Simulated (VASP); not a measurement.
Input of a VASP 6.6.1 run:

INCAR

```
ALGO = Normal
EDIFF = 1E-7
EDIFFG = -0.08
ENCUT = 500
GGA = PE
GGA_COMPAT = F
IBRION = 2
ISIF = 3
ISMEAR = 0
LASPH = T
LCHARG = F
LMAXMIX = 6
LREAL = F
LWAVE = F
NELM = 200
NELMIN = 4
NSW = 36
PREC = Accurate
SIGMA = 0.2
```

File KPOINTS:

```
k-points
0
Gamma
  3 3 4
```

POSCAR

```
TmB3Au
1.0
    5.8529795000      0.0000000000      0.0000000000
    0.0000000000      5.8529795000      0.0000000000
    0.0000000000      0.0000000000      3.7543049100
Tm B Au
2 6 2
Direct
    0.5000000000      0.5000000000      0.5000000000
    0.0000000000      0.0000000000      0.5000000000
    0.6569910200      0.6569910200      0.0000000000
    0.3430089800      0.3430089800      0.0000000000
    0.3430089800      0.6569910200      0.0000000000
    0.6569910200      0.3430089800      0.0000000000
    0.0000000000      0.0000000000      0.0000000000
    0.5000000000      0.5000000000      0.0000000000
    0.0000000000      0.5000000000      0.0000000000
    0.5000000000      0.0000000000      0.0000000000
```

Potentials or basis: VASP PAW PBE potentials, release 64 (Tm_3, B, Au), 4f in core.

Launch:

```sh
$ cat potpaw_PBE.64/Tm_3/POTCAR potpaw_PBE.64/B/POTCAR potpaw_PBE.64/Au/POTCAR > POTCAR
$ mpirun -np 1 vasp_std > vasp.out
```

Question: Estimate the relaxed cell.

Answer: a = 5.950 Å, b = 5.950 Å, c = 4.664 Å, α = 90.00°, β = 90.00°, γ = 90.00°.

Question: Predict the band gap on the k mesh.

Answer: Zero (bands 29 and 30 overlap by 1.08 eV).

Stress tensor (GPa, compression positive):
```
-0.04  0.00  0.00
 0.00 -0.04  0.00
 0.00  0.00  0.04
```

Caveat: the k points lie up to 0.35 Å⁻¹ apart in the final cell, too coarse for converged energies and pressures of a metal; spin-orbit coupling is left out, which moves the levels of the heavy elements; the 4f electrons are frozen in the core, so they carry no moment and show no levels. Spin polarisation is off, so any magnetic state and its effect on volume and gap are missing.

Cost: the PBE cell relaxation behind this (10 atoms in its input) took 5.1 min of wall time on one MPI rank of Intel Xeon Platinum 8559C (Emerald Rapids). The host was shared, so the time is rough.
